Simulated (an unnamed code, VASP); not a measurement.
**ZnSnP2 in VASP and in the unnamed code**

Contents of INCAR:

```
PREC = Accurate
ENCUT = 500
EDIFF = 1E-6
ISMEAR = 0
SIGMA = 0.05
LREAL = F
LASPH = T
NELM = 120
ALGO = Normal
ISIF = 2
LWAVE = F
LCHARG = F
GGA = PS
NBANDS = 46
GGA_COMPAT = F
```

Contents of KPOINTS:

```
Automatic mesh
0
Gamma
  8 8 8
```

POSCAR

```
ZnSnP2
1.0
   -2.8808500000      2.8808500000      5.7817500000
    2.8808500000     -2.8808500000      5.7817500000
    2.8808500000      2.8808500000     -5.7817500000
Zn Sn P
2 2 4
Direct
    0.7500000000      0.2500000000      0.5000000000
    0.0000000000      0.0000000000      0.0000000000
    0.2500000000      0.7500000000      0.5000000000
    0.5000000000      0.5000000000      0.0000000000
    0.3750000000      0.3504879709      0.4754879709
    0.6495120291      0.1250000000      0.0245120291
    0.1004879709      0.6250000000      0.9754879709
    0.8750000000      0.8995120291      0.5245120291
```

Input for the unnamed code:

```yaml
crystal:
  lattice:
    - [-2.88085, 2.88085, 5.78175]
    - [2.88085, -2.88085, 5.78175]
    - [2.88085, 2.88085, -5.78175]
  atoms:
    - { symbol: Zn, position: [0.75, 0.25, 0.5] }
    - { symbol: Zn, position: [0.0, 0.0, 0.0] }
    - { symbol: Sn, position: [0.25, 0.75, 0.5] }
    - { symbol: Sn, position: [0.5, 0.5, 0.0] }
    - { symbol: P, position: [0.375, 0.3504879709, 0.4754879709] }
    - { symbol: P, position: [0.6495120291, 0.125, 0.0245120291] }
    - { symbol: P, position: [0.1004879709, 0.625, 0.9754879709] }
    - { symbol: P, position: [0.875, 0.8995120291, 0.5245120291] }
basis:
  ecutwfc: 520.0
kpoints:
  mp_grid: { grid: [8, 8, 8] }
hamiltonian:
  xc: pbesol
scf:
  occupations: { method: gaussian, width: 0.05 }
output:
  forces: true
  stress: true
  eigenvalues: true
  write_density: true
  write_potential: true
  elf: true
  volumetric_format: npy
```

Alike in both runs: task single point; functional PBEsol; k mesh 8 × 8 × 8; occupations gaussian, width 0.05 eV; no spin polarisation.

|  | VASP | unnamed code |
| --- | --- | --- |
| version | VASP 6.6.1 | unnamed code |
| potentials or method | VASP PAW PBE potentials, release 64 (Zn, Sn_d, P) | scalar-relativistic, plane waves, PAW |
| plane-wave cutoff (eV) | 500 | 520 |
| valence electrons in the cell | 72 | 72 |

```tsv
	VASP	unnamed code	unnamed code less VASP
gap on the k mesh at the Fermi level (eV)	0.43	0.42	-0.009
least direct gap on the mesh (eV)	0.43	0.42	-0.009
pressure (GPa)	-4.6	-4.7	-0.04
rms of the force components (eV/Å)	0.065	0.058	-0.0070
```

VASP's potentials were made for PBE, not for PBEsol. Atom by atom the forces differ by 0.007 eV/Å (rms over components). The functional is the same, so the differences come from potentials, cutoffs and numerics.

Cost of the runs:

|  | VASP | unnamed code |
| --- | --- | --- |
| wall time | not given | 27 s |
| run on | 1 core | 2 threads |
| processor | AMD EPYC 7R43 (Zen 3) | Intel Xeon 6975P-C (Granite Rapids) |
| launch command | `mpirun -np 1 vasp_std > vasp.out` | `dft run input.yaml --threads 2 --pin off --max-ram 4096MiB --backend cpu --events-out ev --progress --plain --runs-dir out` |

Each time is that of a single run on a host shared with other jobs, which can slow it. A run may also have computed things that aren't shown. The unnamed code was a development build.
